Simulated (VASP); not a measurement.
# Ga3As2P (Imm2) in VASP: further runs

The runs below take Ga3As2P through single point, with PBE.

All numbers are computed with VASP 6.6.1; they aren't measurements. Logs are shortened: lines on timing, memory, paths and dates and some standing lists are left out, and cuts for length are marked.

## (1) The cell of the first run

The structure is orthorhombic, space group Imm2 (No. 44). The conventional cell has a = 3.955 Å, b = 11.865 Å, c = 5.593 Å, α = 90.00°, β = 90.00°, γ = 90.00°. Within 3.1 Å of P (site symmetry mm2) lie 4 Ga at 2.36 to 2.39 Å. Ga (site symmetry mm2) has 2 P at 2.39 Å and 2 As at 2.45 Å within 3.2 Å. Within 3.1 Å of Ga (site symmetry m) lie 1 P at 2.36 Å and 3 As at 2.44 to 2.45 Å. Within 3.2 Å of As (site symmetry m) lie 4 Ga at 2.44 to 2.45 Å.

## (2) Single point, PBE

INCAR reads:

```
SYSTEM = Ga3As2P
PREC = Accurate ; ENCUT = 520
EDIFF = 1E-7 ; ISMEAR = -1
SIGMA = 0.02 ; LREAL = .False.
LASPH = .True. ; NELM = 80
ALGO = Normal ; ISIF = 2
LWAVE = .False. ; LCHARG = .False.
GGA = PE ; NBANDS = 36
```

KPOINTS reads:

```
regular mesh
0
Gamma
  8 8 8
  0 0 0
```

POSCAR reads:

```
Ga3As2P
1.0
   -1.9775012589      5.9326358451      2.7966422591
    1.9775012589     -5.9326358451      2.7966422591
    1.9775012589      5.9326358451     -2.7966422591
P Ga As
1 3 2
Direct
    0.0007177414      0.0007177414      0.0000000000
    0.2390953774      0.7390953774      0.5000000000
    0.5932366670      0.7555120888      0.8377245782
    0.9177875106      0.7555120888      0.1622754218
    0.3335514082     -0.0004186482      0.3339700564
    0.6656112954     -0.0004186482      0.6660299436
```

Potentials or basis: VASP PAW PBE potentials, release 64 (P, Ga_d, As).

Run with:

```sh
$ cat potpaw_PBE.64/P/POTCAR potpaw_PBE.64/Ga_d/POTCAR potpaw_PBE.64/As/POTCAR > POTCAR
$ mpirun -np 1 vasp_std > vasp.out
```

OUTCAR:

```text
SYSTEM = Ga3As2P
   PREC = Accurate
   ENCUT = 520
   EDIFF = 1E-7
   ISMEAR = -1
   LREAL = .False.
   LASPH = .True.
   NELM = 80
   ISIF = 2
   GGA = PE

 ion  position               nearest neighbor table
   1  0.001  0.001  0.000-   4 2.36   3 2.36   2 2.39   2 2.39
   2  0.239  0.739  0.500-   1 2.39   1 2.39   6 2.45   5 2.45
   3  0.593  0.756  0.838-   1 2.36   5 2.44   5 2.44   6 2.45
   4  0.918  0.756  0.162-   1 2.36   6 2.44   6 2.44   5 2.45
   5  0.334  1.000  0.334-   3 2.44   3 2.44   2 2.45   4 2.45
   6  0.666  1.000  0.666-   4 2.44   4 2.44   2 2.45   3 2.45

  LATTYP: Found a body centered orthorhombic cell.
 ALAT       =     3.9550025178
 B/A-ratio  =     1.4142303306
 C/A-ratio  =     3.0000667855

  Lattice vectors:

 A1 = (   1.9775012589,  -5.9326358451,  -2.7966422591)
 A2 = (  -1.9775012589,  -5.9326358451,   2.7966422591)
 A3 = (  -1.9775012589,   5.9326358451,  -2.7966422591)

Analysis of symmetry for initial positions (statically):
=====================================================================
 Subroutine PRICEL returns:
 Original cell was already a primitive cell.

 Routine SETGRP: Setting up the symmetry group for a
 body centered orthorhombic supercell.

 Subroutine GETGRP returns: Found  4 space group operations
 (whereof  4 operations were pure point group operations)
 out of a pool of  8 trial point group operations.

The static configuration has the point symmetry C_2v.

Analysis of symmetry for dynamics (positions and initial velocities):
=====================================================================
 Subroutine PRICEL returns:
 Original cell was already a primitive cell.

 Routine SETGRP: Setting up the symmetry group for a
 body centered orthorhombic supercell.

 Subroutine GETGRP returns: Found  4 space group operations
 (whereof  4 operations were pure point group operations)
 out of a pool of  8 trial point group operations.

The dynamic configuration has the point symmetry C_2v.

 Subroutine INISYM returns: Found  4 space group operations
 (whereof  4 operations are pure point group operations),
 and found     1 'primitive' translations

----------------------------------------------------------------------------------------

                                     Primitive cell

  volume of cell :     131.2385

  direct lattice vectors                    reciprocal lattice vectors
    -1.977501259  5.932635845  2.796642259     0.000000000  0.084279570  0.178785827
     1.977501259 -5.932635845  2.796642259     0.252844340  0.000000000  0.178785827
     1.977501259  5.932635845 -2.796642259     0.252844340  0.084279570  0.000000000

  length of vectors
     6.850393217  6.850393217  6.850393217     0.197654795  0.309668584  0.266520742

  position of ions in fractional coordinates (direct lattice)
     0.000717741  0.000717741  0.000000000
     0.239095377  0.739095377  0.500000000
     0.593236667  0.755512089  0.837724578
     0.917787511  0.755512089  0.162275422
     0.333551408  0.999581352  0.333970056
     0.665611295  0.999581352  0.666029944

  ion indices of the primitive-cell ions
   primitive index   ion index
                 1           1
                 2           2
                 3           3
                 4           4
                 5           5
                 6           6

----------------------------------------------------------------------------------------

 KPOINTS: regular mesh

Automatic generation of k-mesh.
 Grid dimensions read from file:
 generate k-points for:    8    8    8

 Generating k-lattice:

  Cartesian coordinates                     Fractional coordinates (reciprocal lattice)
     0.000000000  0.010534946  0.022348228     0.125000000 -0.000000000  0.000000000
     0.031605542  0.000000000  0.022348228     0.000000000  0.125000000 -0.000000000
     0.031605542  0.010534946  0.000000000     0.000000000 -0.000000000  0.125000000

  Length of vectors
     0.024706849  0.038708573  0.033315093

  Shift w.r.t. Gamma in fractional coordinates (k-lattice)
     0.000000000  0.000000000  0.000000000

 Subroutine IBZKPT returns following result:
 ===========================================

 Found     95 irreducible k-points:

 Following reciprocal coordinates:
            Coordinates               Weight
  0.000000  0.000000  0.000000      1.000000
  0.125000  0.000000 -0.000000      4.000000
  0.250000  0.000000 -0.000000      4.000000
  0.375000  0.000000  0.000000      4.000000
  0.500000  0.000000 -0.000000      2.000000
  0.000000  0.125000 -0.000000      4.000000
[... 16 lines left out ...]
  0.125000  0.375000  0.000000      8.000000
  0.250000  0.375000 -0.000000      8.000000
 [... further k-points ...]
   k-points           NKPTS =     95   k-points in BZ     NKDIM =     95   number of bands    NBANDS=     36
   number of dos      NEDOS =    301   number of ions     NIONS =      6
   total plane-waves  NPLWV = 157464
   dimension x,y,z NGX =    54 NGY =   54 NGZ =   54
   dimension x,y,z NGXF=   108 NGYF=  108 NGZF=  108
   ions per type =               1   3   2
   NGX,Y,Z   is equivalent  to a cutoff of  13.10, 13.10, 13.10 a.u.
   NGXF,Y,Z  is equivalent  to a cutoff of  26.21, 26.21, 26.21 a.u.
 SYSTEM =  Ga3As2P
   PREC   = accura    normal or accurate (medium, high low for compatibility)
   ISTART =      0    job   : 0-new  1-cont  2-samecut
   ICHARG =      2    charge: 1-file 2-atom 10-const
   ISPIN  =      1    spin polarized calculation?
   LNONCOLLINEAR =      F non collinear calculations
   LSORBIT =      F    spin-orbit coupling
   LASPH  =      T    aspherical Exc in radial PAW
   ENCUT  =  520.0 eV  38.22 Ry    6.18 a.u.  12.74 12.74 12.74*2*pi/ulx,y,z
   NELM   =     80;   NELMIN=  2; NELMDL= -5     # of ELM steps
   EDIFF  = 0.1E-06   stopping-criterion for ELM
   LREAL  =      F    real-space projection
   EDIFFG = 0.1E-05   stopping-criterion for IOM
   NSW    =      0    number of steps for IOM
   IBRION =     -1    ionic relax: 0-MD 1-quasi-New 2-CG
   NFREE  =      0    steps in history (QN), initial steepest desc. (CG)
   ISIF   =      2    stress and relaxation
   ISYM   =      2    0-nonsym 1-usesym 2-fastsym
   POTIM  = 0.5000    time-step for ionic-motion
   TEBEG  =    0.0;   TEEND  =   0.0 temperature during run
   PSTRESS=    0.0 pullay stress
   NELECT =      54.0000    total number of electrons
   NUPDOWN=      -1.0000    fix difference up-down
   EMIN   =  10.00;   EMAX   =-10.00  energy-range for DOS
   EFERMI =   0.00;   METHOD = LEGACY
   ISMEAR =    -1;   SIGMA  =   0.02  broadening in eV -4-tet -1-fermi 0-gaus
   EFERMI_NEDOS =   21; number of points for ismear=-14 and -15
   IALGO  =     38    algorithm
   IMIX   =      4    mixing-type and parameters
     AMIX     =   0.40;   BMIX     =  1.00
     AMIX_MAG =   1.60;   BMIX_MAG =  1.00
  volume/ion in A,a.u.               =      21.87       147.61
  Fermi-wavevector in a.u.,A,eV,Ry     =   1.217640  2.301006 20.172645  1.482648
  Thomas-Fermi vector in A             =   2.352954
   LORBIT       =      0    0 simple, 1 ext, 2 COOP (PROOUT), +10 PAW based schemes
   GGA     = PE    functional components
   LHFCALC =     F    Hartree Fock is set to
   AEXX    =    0.0000 exact exchange contribution
   IVDW    =     0    specifies the selected vdW correction
   LEPSILON=     F    determine dielectric tensor
   LRPA    =     F    only Hartree local field effects (RPA)
 non-spin polarized calculation
  energy-cutoff  :      520.00
  volume of cell :      131.24
 maximum number of plane-waves:      3607
 NGX is ok and might be reduce to    54
   NGX = 25   NGY = 25   NGZ = 25

 number of electron      53.9999994 magnetization

 Free energy of the ion-electron system (eV)
  ---------------------------------------------------
  ext. energy  EPLUGINS =         0.00000000
  ---------------------------------------------------
  free energy    TOTEN  =       -25.60252268 eV

  energy without entropy =      -25.60252268  energy(sigma->0) =      -25.60252268

 E-fermi :   4.5688     XC(G=0):  -9.6530

 val. band max:        4.1574732695   @ k =   0.0000   0.0000   0.0000
 cond. band min:       5.0293127988   @ k =   0.0000   0.0000   0.0000
 fundamental gap:      0.8718395292
 Fermi energy:         4.5687731882

 k-point     1 :       0.0000    0.0000    0.0000
  band No.  band energies     occupation
      1     -10.6989      2.00000
      2     -10.6908      2.00000
      3     -10.6124      2.00000
      4     -10.6048      2.00000
      5     -10.5979      2.00000
      6     -10.5654      2.00000
[... 28 lines left out ...]
     35      10.0799      0.00000
     36      11.2631      0.00000

 k-point     2 :       0.1250    0.0000   -0.0000
  band No.  band energies     occupation
      1     -10.6985      2.00000
      2     -10.6890      2.00000
      3     -10.6112      2.00000
      4     -10.6061      2.00000
      5     -10.6005      2.00000
      6     -10.5666      2.00000
[... 28 lines left out ...]
     35       9.6486      0.00000
     36      10.5825      0.00000

 k-point     3 :       0.2500    0.0000   -0.0000
  band No.  band energies     occupation
      1     -10.6954      2.00000
      2     -10.6857      2.00000
      3     -10.6203      2.00000
      4     -10.6086      2.00000
      5     -10.5964      2.00000
      6     -10.5699      2.00000
[... 28 lines left out ...]
     35       8.9910      0.00000
     36       9.6877      0.00000
[... 742 lines left out ...]
 k-point    23 :       0.1250    0.3750    0.0000
  band No.  band energies     occupation
      1     -10.6975      2.00000
      2     -10.6886      2.00000
      3     -10.6690      2.00000
      4     -10.5911      2.00000
      5     -10.5890      2.00000
      6     -10.5671      2.00000
[... 28 lines left out ...]
     35       9.6072      0.00000
     36      10.2047      0.00000

 k-point    24 :       0.2500    0.3750   -0.0000
  band No.  band energies     occupation
      1     -10.6990      2.00000
      2     -10.6887      2.00000
      3     -10.6715      2.00000
      4     -10.5893      2.00000
      5     -10.5859      2.00000
      6     -10.5680      2.00000
[... 28 lines left out ...]
     35       9.5675      0.00000
     36       9.7917      0.00000

 [... further k-points ...]

------------------------ aborting loop because EDIFF is reached ----------------------------------------

  FORCE on cell =-STRESS in cart. coord.  units (eV):
  Direction    XX          YY          ZZ          XY          YZ          ZX
  --------------------------------------------------------------------------------------
  -------------------------------------------------------------------------------------
  Total        2.3033551      2.2967502      2.3011745      0.0000000      0.0000000      0.0000000
  in kB       28.1196628     28.0390296     28.0930421      0.0000000      0.0000000      0.0000000
  external PRESSURE =      28.0839115 kB  Pullay stress =       0.0000000 kB

 VOLUME and BASIS-vectors are now :
 -----------------------------------------------------------------------------
  energy-cutoff  :      520.00
  volume of cell :      131.24
      direct lattice vectors                 reciprocal lattice vectors
    -1.977501259  5.932635845  2.796642259     0.000000000  0.084279570  0.178785827
     1.977501259 -5.932635845  2.796642259     0.252844340  0.000000000  0.178785827
     1.977501259  5.932635845 -2.796642259     0.252844340  0.084279570  0.000000000

 POSITION                                       TOTAL-FORCE (eV/Angst)
 -----------------------------------------------------------------------------------
      0.00000      0.00000      0.00401         0.000000     -0.000000      0.010421
      1.97750      0.00000      1.33733        -0.000000     -0.000000     -0.070193
      1.97750      4.00719      1.42915         0.000000      0.049026      0.037543
     -0.00000      1.92544      4.22579         0.000000     -0.049026      0.037543
      1.97750     -1.96999      2.79430        -0.000000     -0.001493     -0.007657
      1.97750      1.96999      2.79430        -0.000000      0.001493     -0.007657
 -----------------------------------------------------------------------------------
    total drift:                                0.000001     -0.000000      0.000116

  FREE ENERGIE OF THE ION-ELECTRON SYSTEM (eV)
  ---------------------------------------------------
  free  energy   TOTEN  =       -25.6025226820 eV

  energy  without entropy=      -25.6025226820  energy(sigma->0) =      -25.60252268
```

Wall time 33 min (1 thread of Intel Xeon Platinum 8488C (Sapphire Rapids), shared host); peak memory 0.66 GiB.

What came out:

- Free energy: -25.6025 eV
- Pressure: 2.8 GPa
- Largest force: 0.070 eV/Å
- Band gap on the k mesh: 0.87 eV

Forces in eV/Å, atoms in the order of the input:
```
P    0.000  0.000  0.010
Ga   0.000  0.000 -0.070
Ga   0.000  0.049  0.038
Ga   0.000 -0.049  0.038
As   0.000 -0.001 -0.008
As   0.000  0.001 -0.008
```

A k mesh can miss the band edges.

## (3) Single point, PBE

This run uses another cell than the first one, of 22.71 Å³/atom.

INCAR reads:

```
SYSTEM = Ga3As2P
PREC = Accurate
ENCUT = 520
EDIFF = 1E-7
ISMEAR = -1
SIGMA = 0.02
LREAL = .False.
LASPH = .True.
NELM = 100
ALGO = Normal
ISIF = 2
LWAVE = .False.
LCHARG = .True.
GGA = PE
LELF = .True.
LVHAR = .True.
NBANDS = 36
```

KPOINTS reads:

```
Automatic mesh
0
Gamma
  8 8 8
  0 0 0
```

POSCAR reads:

```
Ga3As2P
1.0
   -2.0022925603      6.0068735180      2.8316476336
    2.0022925603     -6.0068735180      2.8316476336
    2.0022925603      6.0068735180     -2.8316476336
P Ga As
1 3 2
Direct
    0.0007980921      0.0007980921      0.0000000000
    0.2385602075      0.7385602075      0.5000000000
    0.5938393406      0.7557672232      0.8380721174
    0.9176951058      0.7557672232      0.1619278826
    0.3335277658     -0.0004463730      0.3339741388
    0.6655794882     -0.0004463730      0.6660258612
```

Potentials or basis: VASP PAW PBE potentials, release 64 (P, Ga_d, As).

Run with:

```sh
$ cat potpaw_PBE.64/P/POTCAR potpaw_PBE.64/Ga_d/POTCAR potpaw_PBE.64/As/POTCAR > POTCAR
$ mpirun -np 1 vasp_std > vasp.out
```

It took 22 min on 1 thread of Intel Xeon Platinum 8488C (Sapphire Rapids), shared host; peak memory 0.68 GiB.

It converged, with:

- Free energy: -25.6473 eV
- Pressure: 0.1 GPa
- Largest force: 0.016 eV/Å
- Band gap on the k mesh: 0.58 eV

Forces in eV/Å, atoms in the order of the input:
```
P    0.000  0.000 -0.003
Ga   0.000  0.000 -0.016
Ga   0.000  0.012  0.010
Ga   0.000 -0.012  0.010
As   0.000  0.000 -0.001
As   0.000  0.000 -0.001
```

Levels at points of the mesh, in eV from the valence-band top:
```csv
k point,band 23,band 24,band 25,band 26,band 27,band 28,band 29,band 30,band 31,band 32
"(0.00, 0.00, 0.00)",-2.12,-1.69,-0.05,-0.05,0.00,0.58,2.07,2.49,3.73,3.74
"(0.50, 0.00, 0.00)",-1.81,-1.71,-1.33,-1.10,-0.99,1.05,2.37,2.62,3.70,3.85
"(0.00, 0.50, 0.00)",-3.49,-2.43,-2.30,-1.11,-1.10,1.05,3.54,3.57,4.32,4.36
"(0.50, 0.50, 0.00)",-3.09,-2.59,-2.55,-2.05,-1.86,1.54,1.69,3.37,3.39,3.86
"(0.50, 0.50, 0.50)",-2.56,-2.05,-1.97,-0.70,-0.32,1.55,1.64,2.56,2.65,4.39
```

A k mesh can miss the band edges.
